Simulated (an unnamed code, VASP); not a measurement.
# Two plane-wave programs on Yb

Contents of INCAR:

```
SYSTEM = Yb
AGGAC = 1.0 ; AGGAX = 1.0
ALDAC = 0.0 ; ALDAX = 1.0
ALGO = Normal ; EDIFF = 1E-6
ENCUT = 520 ; GGA = B5
ISIF = 2 ; ISMEAR = -1
LASPH = .True. ; LCHARG = .True.
LELF = .True. ; LREAL = .False.
LVHAR = .True. ; LWAVE = .False.
NBANDS = 31 ; NELM = 80
PREC = Accurate ; SIGMA = 0.1
```

The input KPOINTS:

```
k-points
0
Gamma
  7 7 7
  0 0 0
```

POSCAR

```
Yb
1.0
    0.0000000000      4.6209997208      4.6209997208
    4.6209997208      0.0000000000      4.6209997208
    4.6209997208      4.6209997208      0.0000000000
Yb
2
Direct
    0.1250000000      0.1250000000      0.1250000000
    0.8750000000      0.8750000000      0.8750000000
```

Input for the unnamed code:

```yaml
crystal:
  lattice:
    - [0.0, 4.6209997208, 4.6209997208]
    - [4.6209997208, 0.0, 4.6209997208]
    - [4.6209997208, 4.6209997208, 0.0]
  atoms:
    - { symbol: Yb, position: [0.125, 0.125, 0.125] }
    - { symbol: Yb, position: [0.875, 0.875, 0.875] }
hamiltonian:
  xc: blyp
  pseudopotentials:
    kind: paw
    paw:
      Yb: "pseudopotentials/Yb.paw"
basis:
  ecutwfc: 420
  fft_grid_basis: typed
kpoints:
  mp_grid: { grid: [7, 7, 7], shift: [0, 0, 0] }
magnetization:
  spin_polarized: false
scf:
  occupations: { method: fermi_dirac, width: 0.1 }
  lower_state_search: "off"
output:
  stress: true
  write_density: true
  write_potential: true
  elf: true
  volumetric_format: npy
```

Alike in both runs: task single point; functional BLYP; k mesh 7 × 7 × 7; occupations fermi-dirac, width 0.1 eV; no spin polarisation.

|  | VASP | unnamed code |
| --- | --- | --- |
| version | VASP 6.6.1 | unnamed code |
| potentials or method | VASP PAW PBE potentials, release 64 (Yb) | plane waves (420 eV) with PAW, scalar-relativistic |
| plane-wave cutoff (eV) | 520 | 420 |
| valence electrons in the cell | 48 | 48 |

```csv
,VASP,unnamed code,unnamed code less VASP
pressure (GPa),0.0,0.0,+0.03
```

VASP's potentials were made for PBE, not for BLYP.

Spin-orbit coupling is off throughout.
